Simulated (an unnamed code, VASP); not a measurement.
**Au in VASP and in the unnamed code**

INCAR

```
ALGO     = Fast           # electronic algorithm
EDIFF    = 1E-6           # SCF threshold, eV
ENCUT    = 520            # plane-wave cutoff, eV
GGA      = PS             # functional
ISIF     = 2              # what is computed and relaxed
ISMEAR   = 0              # smearing method
LASPH    = True           # aspherical terms in the spheres
LCHARG   = True           # write CHGCAR
LELF     = True           # ELF
LREAL    = False          # projectors in reciprocal space
LVHAR    = True         
LWAVE    = False          # write WAVECAR
NBANDS   = 18             # bands
NELM     = 80             # most SCF steps
PREC     = Accurate       # precision mode
SIGMA    = 0.15           # smearing width, eV
```

File KPOINTS:

```
k-points
0
Gamma
  24 24 12
```

Contents of POSCAR:

```
Au
1.0
    1.5510165342     -2.7687034088      0.0000000000
    1.5510165342      2.7687034088      0.0000000000
    0.0000000000      0.0000000000      4.8006775662
Au
2
Direct
    0.6638639510      0.3361360490      0.2500000000
    0.3361360490      0.6638639510      0.7500000000
```

Input for the unnamed code:

```yaml
crystal:
  lattice:
    - [1.5510165342, -2.7687034088, 0.0]
    - [1.5510165342, 2.7687034088, 0.0]
    - [0.0, 0.0, 4.8006775662]
  atoms:
    - { symbol: Au, position: [0.663863951, 0.336136049, 0.25] }
    - { symbol: Au, position: [0.336136049, 0.663863951, 0.75] }
basis:
  ecutwfc: 420
kpoints:
  mp_grid: { grid: [24, 24, 12] }
hamiltonian:
  xc: pbesol
scf:
  occupations: { method: gaussian, width: 0.15 }
output:
  forces: true
  stress: true
  eigenvalues: true
```

Change from the starting cell: strain +0.1000 x Voigt [1, 1, 0, 0, 0, 0], atoms carried along.

Alike in both runs: task single point; functional PBEsol; k mesh 24 × 24 × 12; occupations gaussian, width 0.15 eV; no spin polarisation.

```csv
,VASP,unnamed code
version,VASP 6.6.1,unnamed code
potentials or method,"VASP PAW PBE potentials, release 64 (Au)","scalar-relativistic, plane waves, PAW"
plane-wave cutoff (eV),520,420
valence electrons in the cell,22,38
```

|  | VASP | unnamed code | unnamed code less VASP |
| --- | --- | --- | --- |
| gap on the k mesh at the Fermi level (eV) | none | none | - |
| pressure (GPa) | -18.3 | -18.2 | +0.10 |
| traceless stress, the component that is largest in VASP (GPa) | 0.83 | 0.85 | +0.022 |
| rms of the force components (eV/Å) | 0.003 | 0.003 | +0.0001 |

VASP's potentials were made for PBE, not for PBEsol. Atom by atom the forces differ by 0.000 eV/Å (rms over components). A gap of «none» marks a metal or a gap that the smearing closes. VASP's potentials hold 22 valence electrons a cell and the unnamed code's 38, so a difference there can come from the potentials and not from the codes.

Spin-orbit coupling is off throughout.

How long it took:

|  | VASP | unnamed code |
| --- | --- | --- |
| wall time | not given | 21 s |
| run on | 1 core | 1 thread |
| processor | virtual AMD Turin | Intel Xeon 6975P-C (Granite Rapids) |
| launch command | `mpirun -np 1 vasp_std > vasp.out` | `dft run input.yaml --threads 1 --pin off --max-ram 2560MiB --backend cpu --events-out ev --progress --plain --runs-dir out` |

Each time is that of a single run on a shared host, so it is rough. A run may also have computed things that aren't shown. The unnamed code was a development build. These times show the scale of the cost.
